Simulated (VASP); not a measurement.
Wanted: the native input for a VASP 6.6.1 run.

```
Task                   : single point
Functional             : PBE
Dispersion             : D3(BJ)
Potentials or basis    : VASP PAW PBE potentials, release 64 (W_sv, Cl, C, H)
Cutoff                 : 520 eV
k mesh                 : 4 × 4 × 1
Occupations            : gaussian, width 0.1 eV
Spin                   : no spin polarisation
Dipole correction      : yes
Further INCAR settings : LREAL = Auto; ALGO = Normal; EDIFF = 1e-06; NBANDS = 108
```

The structure of H2W12CCl2 lies in POSCAR:

```
H2W12CCl2
1.0
    5.4721979616      0.0000000000      0.0000000000
   -1.8240659872      5.1592377156      0.0000000000
    0.0000000000      0.0000000000     25.3714309258
W Cl C H
12 2 1 2
Direct
    0.2500000000      0.2500000000      0.3153152861
    0.2500000000      0.7500000000      0.3153152861
    0.7500000000      0.2500000000      0.3153152861
    0.7500000000      0.7500000000      0.3153152861
    0.5021419659      0.4991619844      0.4014217671
    0.5009973146     -0.0030631435      0.4011789467
   -0.0009003687      0.5011810830      0.4013087870
   -0.0013577576      0.0021044674      0.4013411952
    0.7486250410      0.7547331833      0.4896847241
    0.7506378563      0.2460913857      0.4899424425
    0.2535252085      0.7496028309      0.4863911585
    0.2489158103      0.2496216486      0.4856802174
    0.4899954112      0.6332598999      0.6658853819
    0.7974642992      0.5129913986      0.5714797332
    0.4805258182      0.4016232737      0.6182965233
    0.4842942338      0.2193242335      0.6352070891
    0.3289142868      0.3854425961      0.5886977513
```

These files were run (other wordings do the same):

INCAR

```
SYSTEM = H2W12CCl2
  PREC = Accurate
  ENCUT = 520
  EDIFF = 1E-6
  ISMEAR = 0
  SIGMA = 0.1
  LREAL = Auto
  LASPH = .TRUE.
  NELM = 60
  ALGO = Normal
  ISIF = 2
  LWAVE = .FALSE.
  LCHARG = .FALSE.
  LDIPOL = .TRUE.
  IDIPOL = 3
  DIPOL = 0.5 0.5 0.465
  GGA = PE
  IVDW = 12
  NBANDS = 108
```

KPOINTS

```
regular mesh
0
G
  4 4 1
  0 0 0
```

Potentials or basis: VASP PAW PBE potentials, release 64 (W_sv, Cl, C, H).

Run with:

```sh
$ cat potpaw_PBE.64/W_sv/POTCAR potpaw_PBE.64/Cl/POTCAR potpaw_PBE.64/C/POTCAR potpaw_PBE.64/H/POTCAR > POTCAR
$ mpirun -np 1 vasp_std > vasp.out
```

Results of the run:

```yaml
Largest_force: 0.172 eV/Å
Band_gap_on_the_k_mesh: zero (bands 94 and 95 overlap by 1.32 eV)
Dispersion_energy_per_atom: -0.356 eV
```

Caveat: spin-orbit coupling is left out, which moves the levels of the heavy elements.

Run time: 77 min on 1 thread of Intel Xeon 8259CL, on a shared host, peak memory 1 GiB.
